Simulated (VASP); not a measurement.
# SmAgTe2 (P6mm) in VASP: further runs, part 2 of 2

VASP 6.6.1.

### Step 3. Single point, PBE

This run uses another cell than the first one, of 38.90 Å³/atom.

File INCAR:

```
PREC = Accurate ; ENCUT = 690
EDIFF = 1E-6 ; ISMEAR = 0
SIGMA = 0.1 ; LREAL = False
LASPH = True ; NELM = 300
ALGO = All ; ISIF = 2
LWAVE = False ; LCHARG = False
GGA = PE ; NBANDS = 28
GGA_COMPAT = False ; LMAXMIX = 6
ISEARCH = 1 ; KPAR = 4
```

File KPOINTS:

```
Automatic mesh
0
Gamma
  6 6 4
```

File POSCAR:

```
SmAgTe2
1.0
    5.4577728500      0.0000000000      0.0000000000
   -2.7288864250      4.7265699362      0.0000000000
    0.0000000000      0.0000000000      6.0321474113
Sm Ag Te
1 1 2
Direct
    0.0000000000      0.0000000000      0.3924371906
    0.0000000000      0.0000000000      0.8901725905
    0.3333333333      0.6666666667      0.5167627695
    0.6666666667      0.3333333333      0.5167627695
```

Potentials or basis: VASP PAW PBE potentials, release 64 (Sm, Ag, Te).

Run with:

```bash
$ cat potpaw_PBE.64/Sm/POTCAR potpaw_PBE.64/Ag/POTCAR potpaw_PBE.64/Te/POTCAR > POTCAR
$ mpirun -np 4 vasp_std > vasp.out
```

OUTCAR:

```text
PREC = Accurate
   ENCUT = 690
   EDIFF = 1E-6
   ISMEAR = 0
   LREAL = False
   LASPH = True
   NELM = 300
   ISIF = 2
   GGA = PE

 ion  position               nearest neighbor table
   1  0.000  0.000  0.392-   2 3.00   2 3.03   4 3.24   3 3.24   4 3.24   3 3.24   4 3.24   3 3.24

   2  0.000  0.000  0.890-   1 3.00   1 3.03
   3  0.333  0.667  0.517-   4 3.15   4 3.15   4 3.15   1 3.24   1 3.24   1 3.24
   4  0.667  0.333  0.517-   3 3.15   3 3.15   3 3.15   1 3.24   1 3.24   1 3.24

  LATTYP: Found a hexagonal cell.
 ALAT       =     5.4577728500
 C/A-ratio  =     1.1052397337

  Lattice vectors:

 A1 = (   5.4577728500,   0.0000000000,   0.0000000000)
 A2 = (  -2.7288864250,   4.7265699362,   0.0000000000)
 A3 = (   0.0000000000,   0.0000000000,   6.0321474113)

Analysis of symmetry for initial positions (statically):
=====================================================================
 Subroutine PRICEL returns:
 Original cell was already a primitive cell.

 Routine SETGRP: Setting up the symmetry group for a
 hexagonal supercell.

 Subroutine GETGRP returns: Found 12 space group operations
 (whereof 12 operations were pure point group operations)
 out of a pool of 24 trial point group operations.

The static configuration has the point symmetry C_6v.

Analysis of symmetry for dynamics (positions and initial velocities):
=====================================================================
 Subroutine PRICEL returns:
 Original cell was already a primitive cell.

 Routine SETGRP: Setting up the symmetry group for a
 hexagonal supercell.

 Subroutine GETGRP returns: Found 12 space group operations
 (whereof 12 operations were pure point group operations)
 out of a pool of 24 trial point group operations.

The dynamic configuration has the point symmetry C_6v.

[... 114 lines left out ...]
   EFERMI_NEDOS =   21; number of points for ismear=-14 and -15
   IALGO  =     58    algorithm
   IMIX   =      4    mixing-type and parameters
     AMIX     =   0.40;   BMIX     =  1.00
     AMIX_MAG =   1.60;   BMIX_MAG =  1.00
  volume/ion in A,a.u.               =      38.90       262.52
  Fermi-wavevector in a.u.,A,eV,Ry     =   1.032172  1.950521 14.495348  1.065378
  Thomas-Fermi vector in A             =   2.166356
   LORBIT       =      0    0 simple, 1 ext, 2 COOP (PROOUT), +10 PAW based schemes
   GGA     = PE    functional components
   LHFCALC =     F    Hartree Fock is set to
   AEXX    =    0.0000 exact exchange contribution
   IVDW    =     0    specifies the selected vdW correction
   LEPSILON=     F    determine dielectric tensor
   LRPA    =     F    only Hartree local field effects (RPA)
 non-spin polarized calculation
 Gauss-broadening in eV      SIGMA  =   0.10
  energy-cutoff  :      690.00
  volume of cell :      155.61
 maximum number of plane-waves:      6432
 NGX is ok and might be reduce to    48

 number of electron      39.0000001 magnetization

 Free energy of the ion-electron system (eV)
  ---------------------------------------------------
  ext. energy  EPLUGINS =         0.00000000
  ---------------------------------------------------
  free energy    TOTEN  =       -13.79247087 eV

  energy without entropy =      -13.66892745  energy(sigma->0) =      -13.73069916

 E-fermi :   2.7587     XC(G=0):  -8.2154

 val. band max:        2.7598081154   @ k =   0.3333   0.3333   0.2500
 cond. band min:       2.7603434363   @ k =   0.1667  -0.0000   0.2500
 fundamental gap:      0.0005353209
 Fermi energy:         2.7586846022

 k-point     1 :       0.0000    0.0000    0.0000
  band No.  band energies     occupation
      1     -36.7837      2.00000
      2     -16.5707      2.00000
      3     -16.4949      2.00000
      4     -16.4949      2.00000
      5      -9.2082      2.00000
      6      -6.0889      2.00000
[... 640 lines left out ...]
     27       5.4115      0.00000
     28       5.4114      0.00000

------------------------ aborting loop because EDIFF is reached ----------------------------------------

  FORCE on cell =-STRESS in cart. coord.  units (eV):
  Direction    XX          YY          ZZ          XY          YZ          ZX
  --------------------------------------------------------------------------------------
  -------------------------------------------------------------------------------------
  Total       -0.0292801     -0.0292801      0.2678095     -0.0000000     -0.0000000      0.0000000
  in kB       -0.3014738     -0.3014738      2.7574208     -0.0000000     -0.0000000      0.0000000
  external PRESSURE =       0.7181577 kB  Pullay stress =       0.0000000 kB

 VOLUME and BASIS-vectors are now :
 -----------------------------------------------------------------------------
  energy-cutoff  :      690.00
  volume of cell :      155.61
      direct lattice vectors                 reciprocal lattice vectors
     5.457772850  0.000000000  0.000000000     0.183224921  0.105784958  0.000000000
    -2.728886425  4.726569936  0.000000000     0.000000000  0.211569915  0.000000000
     0.000000000  0.000000000  6.032147411     0.000000000  0.000000000  0.165778442

 POSITION                                       TOTAL-FORCE (eV/Angst)
 -----------------------------------------------------------------------------------
      0.00000      0.00000      2.36724        -0.000000     -0.000000     -0.175757
      0.00000      0.00000      5.36965        -0.000000     -0.000000     -0.135795
     -0.00000      3.15105      3.11719        -0.000000     -0.000000      0.155776
      2.72889      1.57552      3.11719         0.000000      0.000000      0.155776
 -----------------------------------------------------------------------------------
    total drift:                                0.000000      0.000000     -0.008562

  FREE ENERGIE OF THE ION-ELECTRON SYSTEM (eV)
  ---------------------------------------------------
  free  energy   TOTEN  =       -13.7924708733 eV

  energy  without entropy=      -13.6689407311  energy(sigma->0) =      -13.73070580
```

OSZICAR:

```text
N       E                     dE             d eps       ncg     rms           ort
DAV:   1     0.314775196637E+03    0.31478E+03   -0.18025E+04   588   0.535E+03
DAV:   2     0.488971559317E+02   -0.26588E+03   -0.24969E+03   588   0.613E+02
DAV:   3    -0.799553404146E+01   -0.56893E+02   -0.53335E+02   588   0.167E+02
[... 13 lines left out ...]
CGA:  70    -0.137924667578E+02   -0.95092E-06   -0.85174E-06   588   0.170E-04  -0.263E-05
CGA:  71    -0.137924683081E+02   -0.15502E-05   -0.15123E-05   588   0.181E-04   0.123E-05
CGA:  72    -0.137924691968E+02   -0.88867E-06   -0.79699E-06   588   0.159E-04  -0.280E-05
CGA:  73    -0.137924702647E+02   -0.10679E-05   -0.10592E-05   588   0.110E-04   0.104E-05
 trl  74    -0.137924708781E+02   -0.61345E-06   -0.62985E-06   588   0.117E-04  -0.241E-05
CGA:  75    -0.137924708733E+02   -0.60861E-06   -0.62985E-06   588   0.986E-05  -0.464E-06
   1 F= -.13792471E+02 E0= -.13730706E+02  d E =-.123530E+00
```

stdout:

```text
POSCAR found type information on POSCAR SmAgTe
 POSCAR found :  3 types and       4 ions
 scaLAPACK will be used
 LDA part: xc-table for (Slater+PW92), standard interpolation
 POSCAR, INCAR and KPOINTS ok, starting setup
[... 97 lines left out ...]
 gam= 0.405 trial= 0.136  step=  0.2590 mean=  0.1355
 gam= 2.208 g(H,U,f)=  0.249E-03 0.104E-02 0.122E-03 ort(H,U,f) = 0.139E-03-0.868E-04-0.532E-04
 gam= 2.208 trial= 0.148  step=  0.0623 mean=  0.1479
 gam= 0.223 g(H,U,f)=  0.160E-03 0.135E-03 0.190E-04 ort(H,U,f) = 0.240E-03-0.271E-03 0.104E-04
 gam= 0.223 trial= 0.139  step=  0.1666 mean=  0.1393
 gam= 2.437 g(H,U,f)=  0.159E-03 0.523E-03 0.837E-04 ort(H,U,f) = 0.137E-03-0.113E-03-0.189E-04
 gam= 2.437 trial= 0.142  step=  0.1362 mean=  0.1420
 gam= 0.573 g(H,U,f)=  0.121E-03 0
```

Wall time 4.5 min (4 MPI ranks of Intel Xeon Platinum 8488C (Sapphire Rapids), shared host); peak memory 0.57 GiB.

What came out:

```
Free energy            : -13.7925 eV
Pressure               : 0.1 GPa
Largest force          : 0.176 eV/Å
Band gap on the k mesh : zero (an odd number of electrons rules out a gap without spin polarisation)
```

Forces on the atoms (eV/Å):
```
Sm   0.000  0.000 -0.176
Ag   0.000  0.000 -0.136
Te   0.000  0.000  0.156
Te   0.000  0.000  0.156
```

Caveat: spin-orbit coupling is left out, which moves the levels of the heavy elements; an odd number of electrons without spin polarisation forces a metal; a magnetic or distorted state may lie lower; semilocal functionals describe open f shells poorly, which spoils levels, moments and volumes. Spin polarisation is off, so any magnetic state and its effect on volume and gap are missing.
